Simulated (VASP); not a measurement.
# SiO2 (P-1) in VASP: notebook, part 2 of 2

VASP 6.6.1. Earlier steps stand in the parts before.

### Step 3. Single point, LDA

This run uses another cell than the first one, of 13.05 Å³/atom.

Input file INCAR:

```
SYSTEM = SiO2
PREC = Accurate
ENCUT = 520
EDIFF = 1E-6
ISMEAR = 0
SIGMA = 0.02
LREAL = .False.
LASPH = .True.
NELM = 80
ALGO = Normal
ISIF = 2
LWAVE = .False.
LCHARG = .False.
GGA = CA
NBANDS = 44
```

Input file KPOINTS:

```
regular mesh
0
Gamma
  6 6 6
  0 0 0
```

Input file POSCAR:

```
SiO2
1.0
    0.0467953173      4.5810222435      7.1065169973
    2.3062970687      0.0146653888      7.1120918060
    2.4910640260      4.6828859221     -0.0487511120
Si O
4 8
Direct
    0.5663424871      0.5608465072      0.9320670279
    0.3040288062      0.3158322914      0.6980580460
    0.6836575129      0.6891534928      0.3179329721
    0.9459711938      0.9341677086      0.5519419540
    0.6250000000      0.1250000000      0.6250000000
    0.6250000000      0.6250000000      0.1250000000
    0.6250000000      0.6250000000      0.6250000000
    0.1250000000      0.6250000000      0.6250000000
    0.1853096687      0.8123870503      0.1782806614
    0.8383362606      0.1702147581      0.7981209160
    0.4116637394      0.0797852419      0.4518790840
    0.0646903313      0.4376129497      0.0717193386
```

Potentials or basis: VASP PAW LDA potentials, release 64 (Si, O).

On the command line:

```sh
$ cat potpaw_LDA.64/Si/POTCAR potpaw_LDA.64/O/POTCAR > POTCAR
$ mpirun -np 1 vasp_std > vasp.out
```

OUTCAR:

```text
SYSTEM = SiO2
   PREC = Accurate
   ENCUT = 520
   EDIFF = 1E-6
   ISMEAR = 0
   LREAL = .False.
   LASPH = .True.
   NELM = 80
   ISIF = 2
   GGA = CA

 ion  position               nearest neighbor table
   1  0.566  0.561  0.932-   6 1.59   7 1.59  10 1.60   9 1.61   4 2.94   4 2.97
   2  0.304  0.316  0.698-   8 1.57   5 1.58  11 1.61  12 1.61   3 2.94   3 2.97   4 3.15
   3  0.684  0.689  0.318-   6 1.59   7 1.59  11 1.60  12 1.61   2 2.94   2 2.97
   4  0.946  0.934  0.552-   8 1.57   5 1.58  10 1.61   9 1.61   1 2.94   1 2.97   2 3.15
   5  0.625  0.125  0.625-   2 1.58   4 1.58
   6  0.625  0.625  0.125-   1 1.59   3 1.59
   7  0.625  0.625  0.625-   1 1.59   3 1.59
   8  0.125  0.625  0.625-   2 1.57   4 1.57
   9  0.185  0.812  0.178-   1 1.61   4 1.61
  10  0.838  0.170  0.798-   1 1.60   4 1.61
  11  0.412  0.080  0.452-   3 1.60   2 1.61
  12  0.065  0.438  0.072-   3 1.61   2 1.61

  Warning from LATTYP: Got some problem with cell dimensions!
  Tried to take original basis but could not verify dimensions!
  LATTYP: Found a triclinic cell.
 ALAT       =     8.6881549883
 B/A-ratio  =     0.5469735420
 C/A-ratio  =     0.9731879532
 COS(alpha) =     0.0111818028
 COS(beta)  =     0.2950145869
 COS(gamma) =     0.8468628408

  Lattice vectors:

 A1 = (  -7.2416298034,  -4.7994149895,   0.0919274153)
 A2 = (  -4.7505657774,  -0.1165290674,   0.0431763033)
 A3 = (  -0.0467953173,  -4.5810222435,  -7.1065169973)

Analysis of symmetry for initial positions (statically):
=====================================================================
 Subroutine PRICEL returns:
 Original cell was already a primitive cell.

 Routine SETGRP: Setting up the symmetry group for a
 triclinic supercell.

 Subroutine GETGRP returns: Found  2 space group operations
 (whereof  1 operations were pure point group operations)
 out of a pool of  2 trial point group operations.

The static configuration has the point symmetry C_1 .
[... 165 lines left out ...]
   LRPA    =     F    only Hartree local field effects (RPA)
 non-spin polarized calculation
 Gauss-broadening in eV      SIGMA  =   0.02
  energy-cutoff  :      520.00
  volume of cell :      156.61
 maximum number of plane-waves:      4244
   NGX = 31   NGY = 27   NGZ = 19

 number of electron      63.9999997 magnetization

 Free energy of the ion-electron system (eV)
  ---------------------------------------------------
  ext. energy  EPLUGINS =         0.00000000
  ---------------------------------------------------
  free energy    TOTEN  =      -103.48474515 eV

  energy without entropy =     -103.48474515  energy(sigma->0) =     -103.48474515

 E-fermi :   0.7115     XC(G=0):  -9.5212

 val. band max:        0.6010799489   @ k =   0.0000   0.0000   0.0000
 cond. band min:       6.1967621110   @ k =   0.0000   0.0000   0.0000
 fundamental gap:      5.5956821621
 Fermi energy:         0.7114543062

 k-point     1 :       0.0000    0.0000    0.0000
  band No.  band energies     occupation
      1     -18.7920      2.00000
      2     -17.7759      2.00000
      3     -17.7424      2.00000
      4     -16.6872      2.00000
      5     -16.5201      2.00000
      6     -16.5076      2.00000
[... 1117 lines left out ...]
     43      11.9823      0.00000
     44      12.2717      0.00000

 [... further k-points ...]

------------------------ aborting loop because EDIFF is reached ----------------------------------------

  FORCE on cell =-STRESS in cart. coord.  units (eV):
  Direction    XX          YY          ZZ          XY          YZ          ZX
  --------------------------------------------------------------------------------------
  -------------------------------------------------------------------------------------
  Total        2.6426827      5.4311701      5.8316931     -2.5100663     -0.2902994      1.8412589
  in kB       27.0358380     55.5633245     59.6608559    -25.6791123     -2.9698944     18.8369103
  external PRESSURE =      47.4200061 kB  Pullay stress =       0.0000000 kB

 VOLUME and BASIS-vectors are now :
 -----------------------------------------------------------------------------
  energy-cutoff  :      520.00
  volume of cell :      156.61
      direct lattice vectors                 reciprocal lattice vectors
     0.046795317  4.581022243  7.106516997    -0.212669148  0.113844988  0.068729238
     2.306297069  0.014665389  7.112091806     0.213923924 -0.113052947  0.071467841
     2.491064026  4.682885922 -0.048751112     0.207373153  0.102528986 -0.067458033

 POSITION                                       TOTAL-FORCE (eV/Angst)
 -----------------------------------------------------------------------------------
      3.64182      6.96742      7.96808         0.004035     -0.002734      0.038453
      2.48154      4.66632      4.37278         0.005707      0.002874      0.031141
      2.41338      4.63080      9.74425        -0.004035      0.002734     -0.038453
      3.57366      6.93190     13.33954        -0.005707     -0.002874     -0.031141
      1.87445      5.79178      5.30012        -0.000000      0.000000     -0.000000
      1.78207      3.45767      8.88054        -0.000000      0.000000     -0.000000
      3.02760      5.79911      8.85616        -0.000000      0.000000     -0.000000
      3.00420      3.50860      5.30290        -0.000000      0.000000     -0.000000
      2.32639      1.69569      7.08599         0.001386     -0.037363     -0.001581
      2.41997      7.58044      7.12932        -0.005649      0.040333      0.003124
      1.32893      4.00311      3.47091         0.005649     -0.040333     -0.003124
      1.19095      0.63862      3.56857        -0.001386      0.037363      0.001581
 -----------------------------------------------------------------------------------
    total drift:                               -0.000000     -0.000000      0.000000

  FREE ENERGIE OF THE ION-ELECTRON SYSTEM (eV)
  ---------------------------------------------------
  free  energy   TOTEN  =      -103.4847451517 eV

  energy  without entropy=     -103.4847451517  energy(sigma->0) =     -103.48474515
```

OSZICAR:

```text
N       E                     dE             d eps       ncg     rms          rms(c)
DAV:   1     0.376446761100E+03    0.37645E+03   -0.33522E+04  9872   0.134E+03
DAV:   2    -0.902708066105E+02   -0.46672E+03   -0.45260E+03 12444   0.314E+02
DAV:   3    -0.117045090567E+03   -0.26774E+02   -0.26657E+02 12336   0.795E+01
DAV:   4    -0.117369034538E+03   -0.32394E+00   -0.32343E+00 12224   0.971E+00
DAV:   5    -0.117374432596E+03   -0.53981E-02   -0.53943E-02 12032   0.123E+00    0.312E+01
DAV:   6    -0.103863092821E+03    0.13511E+02   -0.50539E+01 11456   0.330E+01    0.156E+01
DAV:   7    -0.103627446176E+03    0.23565E+00   -0.15329E+00 11584   0.525E+00    0.532E+00
DAV:   8    -0.103505776370E+03    0.12167E+00   -0.86742E-02 11960   0.175E+00    0.208E+00
DAV:   9    -0.103484152839E+03    0.21624E-01   -0.31174E-02 12288   0.106E+00    0.308E-01
DAV:  10    -0.103484583170E+03   -0.43033E-03   -0.19506E-03 11708   0.245E-01    0.148E-01
DAV:  11    -0.103484739285E+03   -0.15611E-03   -0.23282E-04 11824   0.872E-02    0.358E-02
DAV:  12    -0.103484741276E+03   -0.19911E-05   -0.36163E-05 11776   0.449E-02    0.116E-02
DAV:  13    -0.103484744878E+03   -0.36021E-05   -0.70908E-06 11384   0.140E-02    0.560E-03
DAV:  14    -0.103484745152E+03   -0.27389E-06   -0.15697E-06  7948   0.759E-03
   1 F= -.10348475E+03 E0= -.10348475E+03  d E =-.309758E-17
```

It took 28 min on 1 thread of Oxide Virtual Turin-like, shared host; peak memory 0.62 GiB.

What came out:

```
Free energy            : -103.4847 eV
Pressure               : 4.7 GPa
Largest force          : 0.041 eV/Å
Band gap on the k mesh : 5.60 eV
```

Forces on the atoms (eV/Å):
```
Si   0.004 -0.003  0.038
Si   0.006  0.003  0.031
Si  -0.004  0.003 -0.038
Si  -0.006 -0.003 -0.031
O    0.000  0.000  0.000
O    0.000  0.000  0.000
O    0.000  0.000  0.000
O    0.000  0.000  0.000
O    0.001 -0.037 -0.002
O   -0.006  0.040  0.003
O    0.006 -0.040 -0.003
O   -0.001  0.037  0.002
```

Stress tensor (GPa, compression positive):
```
 2.70 -2.57  1.88
-2.57  5.56 -0.30
 1.88 -0.30  5.97
```

Caveat: the cell stands under pressure. A k mesh can miss the band edges.
